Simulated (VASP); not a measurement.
Write the native input for VASP 6.6.1 that does the following.

```yaml
Task: single point
Functional: PBE
Potentials_or_basis: VASP PAW PBE potentials, release 64 (Ge_d)
Cutoff: 500 eV
k_mesh: 8 × 8 × 8
Occupations: gaussian, width 0.02 eV
Spin: no spin polarisation
Dipole_correction: no
Further_INCAR_settings: ALGO = Normal; EDIFF = 1e-06; NBANDS = 21
```

The structure of Ge lies in POSCAR:

```
Ge
1.0
    0.0000000000      2.8367000000      2.8367000000
    2.8367000000      0.0000000000      2.8367000000
    2.8367000000      2.8367000000      0.0000000000
Ge
2
Direct
    0.0000000000      0.0000000000      0.0000000000
    0.2500000000      0.2500000000      0.2500000000
```

These files were run (other wordings do the same):

INCAR

```
SYSTEM = Ge
ALGO = Normal
EDIFF = 1E-6
ENCUT = 500
GGA = PE
GGA_COMPAT = .FALSE.
ISIF = 2
ISMEAR = 0
LASPH = .TRUE.
LCHARG = .FALSE.
LREAL = .FALSE.
LWAVE = .FALSE.
NBANDS = 21
NELM = 120
PREC = Accurate
SIGMA = 0.02
```

KPOINTS

```
k-points
0
G
  8 8 8
  0 0 0
```

Potentials or basis: VASP PAW PBE potentials, release 64 (Ge_d).

The run is started by

```bash
$ cat potpaw_PBE.64/Ge_d/POTCAR > POTCAR
$ mpirun -np 1 vasp_std > vasp.out
```

It gave:

- Pressure: 2.9 GPa
- Band gap on the k mesh: zero (filled and empty bands touch)

Caveat: semilocal functionals underestimate gaps, and a narrow one can read as zero.

Wall time 27 s on 1 thread of Intel Xeon 8481C (shared host), peak memory 0.17 GiB.
